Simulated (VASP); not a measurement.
BN: single point with r2SCAN+rVV10

BN:

```
CELL_PARAMETERS angstrom
0.00000 1.80299 1.80299
1.80299 0.00000 1.80299
1.80299 1.80299 0.00000
ATOMIC_POSITIONS crystal
B 0.00000 0.00000 0.00000
N 0.25000 0.25000 0.25000
```

- Program: VASP 6.6.1
- Task: single point
- Functional: r2SCAN
- Dispersion: rVV10
- Potentials or basis: VASP PAW PBE potentials, release 64 (B_h, N_h)
- Cutoff: 1460 eV
- k mesh: 12 × 12 × 12
- Occupations: gaussian, width 0.02 eV
- Spin: no spin polarisation

```json
{
  "Pressure": "-0.3 GPa",
  "Band gap on the k mesh": "4.96 eV (least direct gap 9.58 eV)"
}
```

Levels at points of the mesh, in eV from the valence-band top:
```
           k point  band 1  band 2  band 3  band 4  band 5  band 6  band 7  band 8  band 9
(0.00, 0.00, 0.00)  -21.38    0.00    0.00    0.00    9.58    9.58    9.58   11.16   26.22
(0.50, 0.00, 0.00)  -17.04  -11.16   -2.03   -2.03   10.86   11.51   11.51   16.45   24.94
(0.50, 0.50, 0.00)  -15.61   -9.38   -5.13   -5.13    4.96    9.83   19.40   19.40   22.30
```

It took 2.1 min on 1 thread of Intel(R) Xeon(R) Platinum 8259CL CPU @ 2.50GHz (Skylake/Cascade Lake), with other jobs on the host, peak memory 0.33 GiB.

Caveat: the PAW data sets were made with another functional, which shifts forces and pressure a little. A k mesh can miss the band edges.
